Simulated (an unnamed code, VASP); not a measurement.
## Cu3AgIr2Pd4Pt2: VASP beside the unnamed code

File INCAR:

```
PREC = Accurate
ENCUT = 600
EDIFF = 1E-7
ISMEAR = 0
SIGMA = 0.1
LREAL = F
LASPH = T
NELM = 120
ALGO = Normal
ISIF = 3
LWAVE = F
LCHARG = F
GGA = PE
IBRION = 2
NSW = 45
EDIFFG = -0.04
ISYM = 0
GGA_COMPAT = F
NELMIN = 4
```

KPOINTS

```
regular mesh
0
Gamma
  4 4 3
```

The input POSCAR:

```
Cu3AgIr2Pd4Pt2
1.0
   -3.8977373603     -3.8854267526      0.0317537772
   -0.0164032138      3.8700761892      3.8784825988
   -3.8499341774      3.8693773468     -3.8613805427
Cu Pd Ag Ir Pt
3 4 1 2 2
Direct
    0.0066266587      0.0105666042      0.0027818979
    0.4910710229      0.4941252116      0.0020772695
    0.3330373683      0.6690755627      0.6658064122
    0.6584518608      0.3247126819      0.3286796703
    0.0069348473      0.4961519150      0.0038670008
    0.6608101552      0.8266860075      0.3231678986
    0.1664746605      0.8295806030      0.3307157954
    0.8329903961      0.6747735883      0.6760982694
    0.3358644227      0.1782379852      0.6638499295
    0.1608434313      0.3237973073      0.3462464015
    0.4932236127      0.9979535182      0.9870994480
    0.8337025363      0.1715038043      0.6669054144
```

Input for the unnamed code:

```yaml
crystal:
  lattice:
    - [-3.8977373603, -3.8854267526, 0.0317537772]
    - [-0.0164032138, 3.8700761892, 3.8784825988]
    - [-3.8499341774, 3.8693773468, -3.8613805427]
  atoms:
    - { symbol: Cu, position: [0.0066266587, 0.0105666042, 0.0027818979] }
    - { symbol: Cu, position: [0.4910710229, 0.4941252116, 0.0020772695] }
    - { symbol: Cu, position: [0.3330373683, 0.6690755627, 0.6658064122] }
    - { symbol: Pd, position: [0.6584518608, 0.3247126819, 0.3286796703] }
    - { symbol: Pd, position: [0.0069348473, 0.496151915, 0.0038670008] }
    - { symbol: Pd, position: [0.6608101552, 0.8266860075, 0.3231678986] }
    - { symbol: Pd, position: [0.1664746605, 0.829580603, 0.3307157954] }
    - { symbol: Ag, position: [0.8329903961, 0.6747735883, 0.6760982694] }
    - { symbol: Ir, position: [0.3358644227, 0.1782379852, 0.6638499295] }
    - { symbol: Ir, position: [0.1608434313, 0.3237973073, 0.3462464015] }
    - { symbol: Pt, position: [0.4932236127, 0.9979535182, 0.987099448] }
    - { symbol: Pt, position: [0.8337025363, 0.1715038043, 0.6669054144] }
  symmetry: { detect: false }
basis:
  ecutwfc: 420
kpoints:
  mp_grid: { grid: [4, 4, 3] }
hamiltonian:
  xc: pbe
scf:
  occupations: { method: gaussian, width: 0.1 }
  lower_state_search: "off"
output:
  forces: true
  stress: true
  eigenvalues: true
relax:
  adjacent_minimum: "off"
  f_tol: 0.04
  max_steps: 25
  cell: { stress_tol: 0.3 }
```

Alike in both runs: task relaxation of cell and atoms; functional PBE; k mesh 4 × 4 × 3; occupations gaussian, width 0.1 eV; no spin polarisation.

|  | VASP | unnamed code |
| --- | --- | --- |
| version | VASP 6.6.1 | unnamed code |
| potentials or method | VASP PAW PBE potentials, release 64 (Cu, Pd, Ag, Ir, Pt) | scalar-relativistic, plane waves, PAW |
| plane-wave cutoff (eV) | 600 | 420 |
| valence electrons in the cell | 122 | 218 |

The unnamed code gave:

| Item | Value |
| --- | --- |
| gap on the k mesh at the Fermi level, each at its own relaxed structure (eV) | none |
| relaxed volume (Å³/atom) | 14.69 |
| relaxed length of the cell vector where the two differ most in proportion (Å) | 6.685 |

Question: Which values does VASP return?

Answer: gap on the k mesh at the Fermi level, each at its own relaxed structure (eV): none; relaxed volume (Å³/atom): 14.69; relaxed length of the cell vector where the two differ most in proportion (Å): 6.690.

A gap of «none» marks a metal or a gap that the smearing closes. VASP's potentials hold 122 valence electrons a cell and the unnamed code's 218, so a difference there can come from the potentials and not from the codes.

Spin-orbit coupling is off throughout.

Cost of the runs:

|  | VASP | unnamed code |
| --- | --- | --- |
| wall time | not given | 86 s |
| run on | 1 core | 4 threads |
| processor | Intel Xeon 6975P-C (Granite Rapids) | Arm Neoverse V1 |
| launch command | `mpirun -np 1 vasp_std > vasp.out` | `dft run input.yaml --threads 4 --pin off --max-ram 9216MiB --backend cpu --events-out ev --progress --plain --runs-dir out` |

Each run was timed once on a shared host, so it is rough. The unnamed code's time covers its whole relaxation, of 4 steps. The unnamed code was a development build.
